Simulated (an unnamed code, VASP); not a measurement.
**One calculation of Fe, two programs**

The input INCAR:

```
PREC = Accurate
ENCUT = 520
EDIFF = 1E-6
ISMEAR = -1
SIGMA = 0.05
LREAL = F
LASPH = T
NELM = 150
ALGO = Normal
ISIF = 2
LWAVE = F
LCHARG = F
ISPIN = 2
MAGMOM = 1.44 -1.095 -0.94 -0.94
LORBIT = 11
LMAXMIX = 4
GGA = B5
ALDAX = 1.0
AGGAX = 1.0
AGGAC = 1.0
ALDAC = 0.0
NBANDS = 28
```

Contents of KPOINTS:

```
Automatic mesh
0
Gamma
  16 16 5
```

The input POSCAR:

```
Fe
1.0
    2.4176870334      0.0000000000      0.0000000000
   -1.2088435167      2.0937783893      0.0000000000
    0.0000000000      0.0000000000      7.9226406846
Fe
4
Direct
    0.0000000000      0.0000000000      0.0000000000
    0.0000000000      0.0000000000      0.5000000000
    0.3333333333      0.6666666667      0.2500000000
    0.6666666667      0.3333333333      0.7500000000
```

Input for the unnamed code:

```yaml
crystal:
  lattice:
    - [2.4176870334, 0.0, 0.0]
    - [-1.2088435167, 2.0937783893, 0.0]
    - [0.0, 0.0, 7.9226406846]
  atoms:
    - { symbol: Fe, position: [0.0, 0.0, 0.0], spin: 1.44 }
    - { symbol: Fe, position: [0.0, 0.0, 0.5], spin: -1.095 }
    - { symbol: Fe, position: [0.3333333333, 0.6666666667, 0.25], spin: -0.94 }
    - { symbol: Fe, position: [0.6666666667, 0.3333333333, 0.75], spin: -0.94 }
hamiltonian:
  xc: blyp
  pseudopotentials:
    kind: paw
    paw:
      Fe: "pseudopotentials/Fe.paw"
basis:
  ecutwfc: 420
  fft_grid_basis: typed
kpoints:
  mp_grid: { grid: [16, 16, 5], shift: [0, 0, 0] }
magnetization:
  spin_polarized: true
scf:
  occupations: { method: fermi_dirac, width: 0.05 }
  lower_state_search: "off"
output:
  stress: true
```

Alike in both runs: task single point; functional BLYP; k mesh 16 × 16 × 5; occupations fermi-dirac, width 0.05 eV; collinear spin.

|  | VASP | unnamed code |
| --- | --- | --- |
| version | VASP 6.6.1 | unnamed code |
| potentials or method | VASP PAW PBE potentials, release 64 (Fe) | plane waves (420 eV) with PAW, scalar-relativistic |
| plane-wave cutoff (eV) | 520 | 420 |
| valence electrons in the cell | 32 | 64 |

The unnamed code gave:

| Quantity | Value |
| --- | --- |
| pressure (GPa) | 21.2 |
| traceless stress, the component that is largest in VASP (GPa) | -3.65 |
| net moment per atom (μB) | 0.29 |
| size of the moment on the site where the two differ most (μB) | 0.77 |

Estimate VASP's values.

pressure (GPa): 21.2; traceless stress, the component that is largest in VASP (GPa): -3.57; net moment per atom (μB): 0.29; size of the moment on the site where the two differ most (μB): 0.78.

VASP's potentials were made for PBE, not for BLYP. Site moments also hang on the region over which each program counts them. VASP's potentials hold 32 valence electrons a cell and the unnamed code's 64, so a difference there can come from the potentials and not from the codes.

Cost of the runs:

- unnamed code: 34 s of wall time on 2 threads of an Arm Neoverse V1.

Each time is that of a single run on a host shared with other jobs, which can slow it. A run may also have computed things that aren't shown. The unnamed code was a development build. These times show the scale of the cost.
